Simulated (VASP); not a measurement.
# TiC (I4/mmm) in VASP: a series of runs

The runs below take TiC through single point, with PBEsol.

Program: VASP 6.6.1. These are calculated values, not measurements. Logs are shortened: lines on timing, memory, paths and dates and some standing lists are left out, and cuts for length are marked.

### Step 1. The cell of the first run

It takes space group I4/mmm (No. 139, tetragonal). Conventional cell: a = 3.157 Å, b = 3.157 Å, c = 4.190 Å, α = 90.00°, β = 90.00°, γ = 90.00°. Within 2.8 Å of Ti (site symmetry 4/mmm) lie 6 C at 2.10 to 2.23 Å. C (site symmetry 4/mmm) has 6 Ti at 2.10 to 2.23 Å within 2.8 Å.

### Step 2. Single point, PBEsol (biaxial strain in the a-b plane: +4.0 %)

Contents of INCAR:

```
PREC = Accurate
ENCUT = 520
EDIFF = 1E-6
ISMEAR = 0
SIGMA = 0.1
LREAL = F
LASPH = T
NELM = 80
ALGO = Normal
ISIF = 2
LWAVE = F
LCHARG = F
GGA = PS
NBANDS = 24
```

Contents of KPOINTS:

```
regular mesh
0
Gamma
  18 18 12
```

Contents of POSCAR:

```
TiC
1.0
    2.2325541293      2.2325541293      0.0000000000
   -2.2325541293      2.2325541293      0.0000000000
    0.0000000000      0.0000000000      4.1903323658
Ti C
2 2
Direct
    0.0000000000      0.0000000000      0.0000000000
    0.5000000000      0.5000000000      0.5000000000
    0.5000000000      0.5000000000      0.0000000000
    0.0000000000      0.0000000000      0.5000000000
```

Potentials or basis: VASP PAW PBE potentials, release 64 (Ti_sv, C).

The run is started by

```console
cat potpaw_PBE.64/Ti_sv/POTCAR potpaw_PBE.64/C/POTCAR > POTCAR
mpirun -np 1 vasp_std > vasp.out
```

OUTCAR:

```text
PREC = Accurate
   ENCUT = 520
   EDIFF = 1E-6
   ISMEAR = 0
   LREAL = F
   LASPH = T
   NELM = 80
   ISIF = 2
   GGA = PS

 ion  position               nearest neighbor table
   1  0.000  0.000  0.000-   4 2.10   4 2.10   3 2.23   3 2.23   3 2.23   3 2.23
   2  0.500  0.500  0.500-   3 2.10   3 2.10   4 2.23   4 2.23   4 2.23   4 2.23
   3  0.500  0.500  0.000-   2 2.10   2 2.10   1 2.23   1 2.23   1 2.23   1 2.23
   4  0.000  0.000  0.500-   1 2.10   1 2.10   2 2.23   2 2.23   2 2.23   2 2.23

  LATTYP: Found a simple tetragonal cell.
 ALAT       =     3.1573083284
 C/A-ratio  =     1.3271850355

  Lattice vectors:

 A1 = (   2.2325541293,   2.2325541293,   0.0000000000)
 A2 = (  -2.2325541293,   2.2325541293,   0.0000000000)
 A3 = (   0.0000000000,   0.0000000000,   4.1903323658)

Analysis of symmetry for initial positions (statically):
=====================================================================
 Subroutine PRICEL returns following result:

  LATTYP: Found a body centered tetragonal cell.
 ALAT       =     3.1573083284
 C/A-ratio  =     1.3271850355

  Lattice vectors:

 A1 = (   0.0000000000,  -2.2325541293,  -2.0951661829)
 A2 = (   0.0000000000,   2.2325541293,  -2.0951661829)
 A3 = (   2.2325541293,   0.0000000000,   2.0951661829)

   2 primitive cells build up your supercell.

 Routine SETGRP: Setting up the symmetry group for a
 simple tetragonal supercell.

 Subroutine GETGRP returns: Found 16 space group operations
 (whereof 16 operations were pure point group operations)
 out of a pool of 16 trial point group operations.

The static configuration has the point symmetry D_4h.

Analysis of symmetry for dynamics (positions and initial velocities):
=====================================================================
 Subroutine PRICEL returns following result:

  LATTYP: Found a body centered tetragonal cell.
 ALAT       =     3.1573083284
 C/A-ratio  =     1.3271850355

  Lattice vectors:

 A1 = (   0.0000000000,  -2.2325541293,  -2.0951661829)
 A2 = (   0.0000000000,   2.2325541293,  -2.0951661829)
 A3 = (   2.2325541293,   0.0000000000,   2.0951661829)

   2 primitive cells build up your supercell.

 Routine SETGRP: Setting up the symmetry group for a
 simple tetragonal supercell.

 Subroutine GETGRP returns: Found 16 space group operations
 (whereof 16 operations were pure point group operations)
 out of a pool of 16 trial point group operations.

The dynamic configuration has the point symmetry D_4h.

 Subroutine INISYM returns: Found 16 space group operations
 (whereof 16 operations are pure point group operations),
 and found     2 'primitive' translations

----------------------------------------------------------------------------------------

                                     Primitive cell

  volume of cell :      20.8859

  direct lattice vectors                    reciprocal lattice vectors
     0.000000000 -2.232554129 -2.095166183     0.223958736 -0.223958736 -0.238644554
     0.000000000  2.232554129 -2.095166183     0.223958736  0.223958736 -0.238644554
     2.232554129  0.000000000  2.095166183     0.447917471  0.000000000  0.000000000

  length of vectors
     3.061702022  3.061702022  3.061702022     0.396568095  0.396568095  0.447917471

  position of ions in fractional coordinates (direct lattice)
     0.000000000  0.000000000  0.000000000
     0.500000000  0.500000000  0.000000000

  ion indices of the primitive-cell ions
   primitive index   ion index
                 1           1
                 2           4

----------------------------------------------------------------------------------------

 KPOINTS: regular mesh

Automatic generation of k-mesh.
 Grid dimensions read from file:
 generate k-points for:   18   18   12

 Generating k-lattice:

  Cartesian coordinates                     Fractional coordinates (reciprocal lattice)
     0.012442152  0.012442152  0.000000000     0.055555556  0.000000000  0.000000000
    -0.012442152  0.012442152  0.000000000     0.000000000  0.055555556  0.000000000
     0.000000000  0.000000000  0.019887046     0.000000000  0.000000000  0.083333333

  Length of vectors
     0.017595860  0.017595860  0.019887046

  Shift w.r.t. Gamma in fractional coordinates (k-lattice)
     0.000000000  0.000000000  0.000000000

 Subroutine IBZKPT returns following result:
 ===========================================

 Found    385 irreducible k-points:

 Following reciprocal coordinates:
            Coordinates               Weight
  0.000000  0.000000  0.000000      1.000000
  0.055556  0.000000  0.000000      4.000000
  0.111111  0.000000  0.000000      4.000000
  0.166667  0.000000  0.000000      4.000000
  0.222222  0.000000  0.000000      4.000000
  0.277778  0.000000  0.000000      4.000000
[... 16 lines left out ...]
  0.277778  0.111111  0.000000      8.000000
  0.333333  0.111111  0.000000      8.000000
 [... further k-points ...]
[... 64 lines left out ...]
 cond. band min:       8.9935035405   @ k =   0.1667   0.1667   0.0000
 fundamental gap:      0.0041166833
 Fermi energy:         8.9899310590

 k-point     1 :       0.0000    0.0000    0.0000
  band No.  band energies     occupation
      1     -47.4129      2.00000
      2     -47.3136      2.00000
      3     -23.9152      2.00000
      4     -23.7688      2.00000
      5     -23.7688      2.00000
      6     -23.5819      2.00000
[... 16 lines left out ...]
     23      11.6502      0.00000
     24      12.3950      0.00000

 k-point     2 :       0.0556    0.0000    0.0000
  band No.  band energies     occupation
      1     -47.4117      2.00000
      2     -47.3138      2.00000
      3     -23.9116      2.00000
      4     -23.7734      2.00000
      5     -23.7667      2.00000
      6     -23.5895      2.00000
[... 16 lines left out ...]
     23      11.8294      0.00000
     24      12.3737      0.00000

 k-point     3 :       0.1111    0.0000    0.0000
  band No.  band energies     occupation
      1     -47.4080      2.00000
      2     -47.3146      2.00000
      3     -23.9009      2.00000
      4     -23.7864      2.00000
      5     -23.7603      2.00000
      6     -23.6114      2.00000
[... 16 lines left out ...]
     23      12.2906      0.00000
     24      12.3103      0.00000

 k-point     4 :       0.1667    0.0000    0.0000
  band No.  band energies     occupation
      1     -47.4021      2.00000
      2     -47.3160      2.00000
      3     -23.8835      2.00000
      4     -23.8058      2.00000
      5     -23.7501      2.00000
      6     -23.6453      2.00000
[... 16 lines left out ...]
     23      12.5046      0.00000
     24      12.9518      0.00000

 k-point     5 :       0.2222    0.0000    0.0000
  band No.  band energies     occupation
      1     -47.3944      2.00000
      2     -47.3182      2.00000
      3     -23.8602      2.00000
      4     -23.8288      2.00000
      5     -23.7367      2.00000
      6     -23.6874      2.00000
[... 16 lines left out ...]
     23      12.7363      0.00000
     24      13.6005      0.00000

 k-point     6 :       0.2778    0.0000    0.0000
  band No.  band energies     occupation
      1     -47.3854      2.00000
      2     -47.3214      2.00000
      3     -23.8515      2.00000
      4     -23.8319      2.00000
      5     -23.7336      2.00000
      6     -23.7208      2.00000
[... 16 lines left out ...]
     23      13.0994      0.00000
     24      14.3071      0.00000
[... 379 lines left out ...]
 k-point    21 :       0.1667    0.1111    0.0000
  band No.  band energies     occupation
      1     -47.3976      2.00000
      2     -47.3166      2.00000
      3     -23.8708      2.00000
      4     -23.8106      2.00000
      5     -23.7554      2.00000
      6     -23.6625      2.00000
[... 16 lines left out ...]
     23      12.4441      0.00000
     24      12.9824      0.00000

 k-point    22 :       0.2222    0.1111    0.0000
  band No.  band energies     occupation
      1     -47.3902      2.00000
      2     -47.3185      2.00000
      3     -23.8487      2.00000
      4     -23.8328      2.00000
      5     -23.7434      2.00000
      6     -23.7025      2.00000
[... 16 lines left out ...]
     23      12.5027      0.00000
     24      13.5042      0.00000

 k-point    23 :       0.2778    0.1111    0.0000
  band No.  band energies     occupation
      1     -47.3815      2.00000
      2     -47.3214      2.00000
      3     -23.8556      2.00000
      4     -23.8219      2.00000
      5     -23.7469      2.00000
      6     -23.7285      2.00000
[... 16 lines left out ...]
     23      12.8401      0.00000
     24      14.0914      0.00000

 k-point    24 :       0.3333    0.1111    0.0000
  band No.  band energies     occupation
      1     -47.3721      2.00000
      2     -47.3253      2.00000
      3     -23.8750      2.00000
      4     -23.7915      2.00000
      5     -23.7909      2.00000
      6     -23.7117      2.00000
[... 16 lines left out ...]
     23      13.1902      0.00000
     24      14.4467      0.00000

 [... further k-points ...]
[... 5 lines left out ...]
  --------------------------------------------------------------------------------------
  -------------------------------------------------------------------------------------
  Total       -4.9473878     -4.9473878      1.3542218      0.0000000      0.0000000     -0.0000000
  in kB     -189.7597385   -189.7597385     51.9419123      0.0000000      0.0000000     -0.0000000
  external PRESSURE =    -109.1925215 kB  Pullay stress =       0.0000000 kB

 VOLUME and BASIS-vectors are now :
 -----------------------------------------------------------------------------
  energy-cutoff  :      520.00
  volume of cell :       41.77
      direct lattice vectors                 reciprocal lattice vectors
     2.232554129  2.232554129  0.000000000     0.223958736  0.223958736  0.000000000
    -2.232554129  2.232554129  0.000000000    -0.223958736  0.223958736  0.000000000
     0.000000000  0.000000000  4.190332366     0.000000000  0.000000000  0.238644554

 POSITION                                       TOTAL-FORCE (eV/Angst)
 -----------------------------------------------------------------------------------
      0.00000      0.00000      0.00000         0.000000     -0.000000     -0.000000
      0.00000      2.23255      2.09517        -0.000000     -0.000000      0.000000
      0.00000      2.23255      0.00000        -0.000000     -0.000000     -0.000000
      0.00000      0.00000      2.09517         0.000000      0.000000     -0.000000
 -----------------------------------------------------------------------------------
    total drift:                               -0.000000      0.000000     -0.000000

  FREE ENERGIE OF THE ION-ELECTRON SYSTEM (eV)
  ---------------------------------------------------
  free  energy   TOTEN  =       -39.3902430583 eV

  energy  without entropy=      -39.3877998828  energy(sigma->0) =      -39.38902147
```

It took 3.3 min on 1 thread of AMD EPYC 9R45 (Zen 5), shared host; peak memory 0.38 GiB.

Results:

* Free energy: -39.3902 eV
* Pressure: -10.9 GPa
* Band gap on the k mesh: zero (bands 16 and 17 overlap by 1.29 eV)

Caveat: the cell differs from its parent crystal (biaxial strain in the a-b plane: +4.0 %); the stress differs along the axes, from -19 to 5 GPa; the PAW data sets were made with another functional, which shifts forces and pressure a little.

### Step 3. Single point, PBEsol (biaxial strain in the a-b plane: +4.0 %, then relaxed in part)

Contents of INCAR:

```
PREC = Accurate
ENCUT = 520
EDIFF = 1E-6
ISMEAR = 0
SIGMA = 0.1
LREAL = False
LASPH = True
NELM = 80
ALGO = Normal
ISIF = 2
LWAVE = False
LCHARG = True
GGA = PS
LELF = True
LVHAR = True
NBANDS = 24
```

Contents of KPOINTS:

```
Automatic mesh
0
Gamma
  18 18 12
```

Edit POSCAR of step 2 so:

```diff
@@ -4,3 +4,3 @@
    -2.2325541293      2.2325541293      0.0000000000
-    0.0000000000      0.0000000000      4.1903323658
+    0.0000000000      0.0000000000      4.2236057460
 Ti C
```

Potentials or basis: VASP PAW PBE potentials, release 64 (Ti_sv, C).

The run is started by

```console
cat potpaw_PBE.64/Ti_sv/POTCAR potpaw_PBE.64/C/POTCAR > POTCAR
mpirun -np 1 vasp_std > vasp.out
```

Run time: 4.1 min. Hardware: 1 thread of AMD EPYC 9R45 (Zen 5), shared host; peak memory 0.38 GiB.

Results (log left out):

```yaml
Free_energy: -39.3961 eV
Pressure: -13.0 GPa
Band_gap_on_the_k_mesh: zero (bands 16 and 17 overlap by 1.24 eV)
```

Stress tensor (GPa, compression positive):
```
-19.62   0.00   0.00
  0.00 -19.62   0.00
  0.00   0.00   0.39
```

Levels at points of the mesh, in eV from the Fermi level:
```
           k point  band 12  band 13  band 14  band 15  band 16  band 17  band 18  band 19  band 20  band 21
(0.00, 0.00, 0.00)    -1.64    -0.33    -0.33     0.53     0.53     0.91     1.44     1.59     1.59     1.77
(0.50, 0.00, 0.00)    -4.17    -2.41    -2.41    -2.35    -2.35     1.95     1.95     2.90     2.90     3.62
(0.50, 0.50, 0.00)    -3.60    -1.53    -1.53     0.08     0.08     0.11     0.11     2.56     2.56     3.17
(0.00, 0.00, 0.50)    -3.37    -0.77    -0.77    -0.77    -0.77    -0.52    -0.52     2.00     2.00     3.93
(0.50, 0.00, 0.50)    -5.72    -2.86    -2.86    -2.78    -2.78     2.65     2.65     2.91     2.91     3.95
(0.50, 0.50, 0.50)    -3.30    -3.30    -3.30    -2.86    -2.86     3.10     3.10     3.10     3.10     3.18
```

Caveat: the cell differs from its parent crystal (biaxial strain in the a-b plane: +4.0 %, then relaxed in part); the stress differs along the axes, from -20 to 0 GPa; the PAW data sets were made with another functional, which shifts forces and pressure a little.

### Step 4. Single point, PBEsol (biaxial strain in the a-b plane: +6.0 %)

Contents of INCAR:

```
ALGO = Normal
EDIFF = 1E-6
ENCUT = 520
GGA = PS
ISIF = 2
ISMEAR = 0
LASPH = True
LCHARG = True
LELF = True
LREAL = False
LVHAR = True
LWAVE = False
NBANDS = 24
NELM = 80
PREC = Accurate
SIGMA = 0.1
```

Contents of KPOINTS:

```
k-points
0
Gamma
  18 18 12
```

Contents of POSCAR:

```
TiC
1.0
    2.2754878626      2.2754878626      0.0000000000
   -2.2754878626      2.2754878626      0.0000000000
    0.0000000000      0.0000000000      4.1388118859
Ti C
2 2
Direct
    0.0000000000      0.0000000000      0.0000000000
    0.5000000000      0.5000000000      0.5000000000
    0.5000000000      0.5000000000      0.0000000000
    0.0000000000      0.0000000000      0.5000000000
```

The run is started by

```console
cat potpaw_PBE.64/Ti_sv/POTCAR potpaw_PBE.64/C/POTCAR > POTCAR
mpirun -np 1 vasp_std > vasp.out
```

It took 3.1 min on 1 thread of AMD EPYC 9R45 (Zen 5), shared host; peak memory 0.38 GiB.

It converged, with:

```
Free energy            : -39.1426 eV
Pressure               : -14.0 GPa
Band gap on the k mesh : zero (bands 16 and 17 overlap by 1.26 eV)
```

Stress tensor (GPa, compression positive):
```
-25.55   0.00   0.00
  0.00 -25.55   0.00
  0.00   0.00   9.04
```

Levels at points of the mesh, in eV from the Fermi level:
| k point | band 12 | band 13 | band 14 | band 15 | band 16 | band 17 | band 18 | band 19 | band 20 | band 21 |
| --- | --- | --- | --- | --- | --- | --- | --- | --- | --- | --- |
| (0.00, 0.00, 0.00) | -1.63 | -0.52 | -0.52 | 0.46 | 0.46 | 1.08 | 1.28 | 1.53 | 1.53 | 1.72 |
| (0.50, 0.00, 0.00) | -4.04 | -2.32 | -2.32 | -2.08 | -2.08 | 1.86 | 1.86 | 2.75 | 2.75 | 3.43 |
| (0.50, 0.50, 0.00) | -3.70 | -1.43 | -1.43 | 0.17 | 0.17 | 0.23 | 0.23 | 2.43 | 2.43 | 3.00 |
| (0.00, 0.00, 0.50) | -3.38 | -1.01 | -1.01 | -1.01 | -1.01 | -0.44 | -0.44 | 1.91 | 1.91 | 4.10 |
| (0.50, 0.00, 0.50) | -5.64 | -2.87 | -2.87 | -2.77 | -2.77 | 2.52 | 2.52 | 2.96 | 2.96 | 3.94 |
| (0.50, 0.50, 0.50) | -3.38 | -3.38 | -3.38 | -2.98 | -2.98 | 3.00 | 3.00 | 3.37 | 3.37 | 3.37 |

Caveat: the cell differs from its parent crystal (biaxial strain in the a-b plane: +6.0 %); the stress differs along the axes, from -26 to 9 GPa; the PAW data sets were made with another functional, which shifts forces and pressure a little.

### Step 5. Single point, PBEsol (biaxial strain in the a-b plane: +6.0 %, then relaxed in part)

Contents of INCAR:

```
ALGO = Normal ; EDIFF = 1E-6
ENCUT = 520 ; GGA = PS
ISIF = 2 ; ISMEAR = 0
LASPH = True ; LCHARG = False
LREAL = False ; LWAVE = False
NBANDS = 24 ; NELM = 80
PREC = Accurate ; SIGMA = 0.1
```

KPOINTS is that of step 4.

Edit POSCAR of step 4 so:

```diff
@@ -4,3 +4,3 @@
    -2.2754878626      2.2754878626      0.0000000000
-    0.0000000000      0.0000000000      4.1388118859
+    0.0000000000      0.0000000000      4.1946206068
 Ti C
```

The run is started by

```console
cat potpaw_PBE.64/Ti_sv/POTCAR potpaw_PBE.64/C/POTCAR > POTCAR
mpirun -np 1 vasp_std > vasp.out
```

Wall time 3.2 min (1 thread of AMD EPYC 9R45 (Zen 5), shared host); peak memory 0.39 GiB.

Results (log left out):

```
Free energy            : -39.1596 eV
Pressure               : -17.6 GPa
Band gap on the k mesh : zero (bands 16 and 17 overlap by 1.26 eV)
```

Stress tensor (GPa, compression positive):
```
-26.55   0.00   0.00
  0.00 -26.55   0.00
  0.00   0.00   0.37
```

Levels at points of the mesh, in eV from the Fermi level:
```csv
k point,band 12,band 13,band 14,band 15,band 16,band 17,band 18,band 19,band 20,band 21
"(0.00, 0.00, 0.00)",-1.58,-0.46,-0.46,0.48,0.48,1.01,1.30,1.53,1.53,1.70
"(0.50, 0.00, 0.00)",-4.02,-2.30,-2.30,-2.15,-2.15,1.85,1.85,2.73,2.73,3.41
"(0.50, 0.50, 0.00)",-3.63,-1.41,-1.41,0.14,0.14,0.16,0.16,2.41,2.41,2.97
"(0.00, 0.00, 0.50)",-3.32,-0.91,-0.91,-0.91,-0.91,-0.44,-0.44,1.89,1.89,3.95
"(0.50, 0.00, 0.50)",-5.58,-2.80,-2.80,-2.71,-2.71,2.50,2.50,2.87,2.87,3.83
"(0.50, 0.50, 0.50)",-3.30,-3.30,-3.30,-2.90,-2.90,2.98,2.98,3.20,3.20,3.20
```

Caveat: the cell differs from its parent crystal (biaxial strain in the a-b plane: +6.0 %, then relaxed in part); the stress differs along the axes, from -27 to 0 GPa; the PAW data sets were made with another functional, which shifts forces and pressure a little.

### Step 6. The runs side by side

| cell | gap on the mesh (eV) | pressure (GPa) |
| --- | --- | --- |
| a = 3.157, b = 3.157, c = 4.190 Å, 4 atoms | none | -10.9 |
| a = 3.157, b = 3.157, c = 4.224 Å, 4 atoms | none | -13.0 |
| a = 3.218, b = 3.218, c = 4.139 Å, 4 atoms | none | -14.0 |
| a = 3.218, b = 3.218, c = 4.195 Å, 4 atoms | none | -17.6 |

Alike in all rows: task single point; level PBEsol; potentials or basis VASP PAW PBE potentials, release 64 (Ti_sv, C); no spin polarisation; k mesh 18 × 18 × 12; cutoff (eV) 520; smearing gaussian 0.1 eV.

Caveats: the PAW data sets were made with another functional, which shifts forces and pressure a little; the stress differs along the axes, from -19 to 5 GPa (at least some runs); the stress differs along the axes, from -20 to 0 GPa (at least some runs); the stress differs along the axes, from -26 to 9 GPa (at least some runs); the stress differs along the axes, from -27 to 0 GPa (at least some runs).

Absolute energies hang on the potentials; compare differences alone.
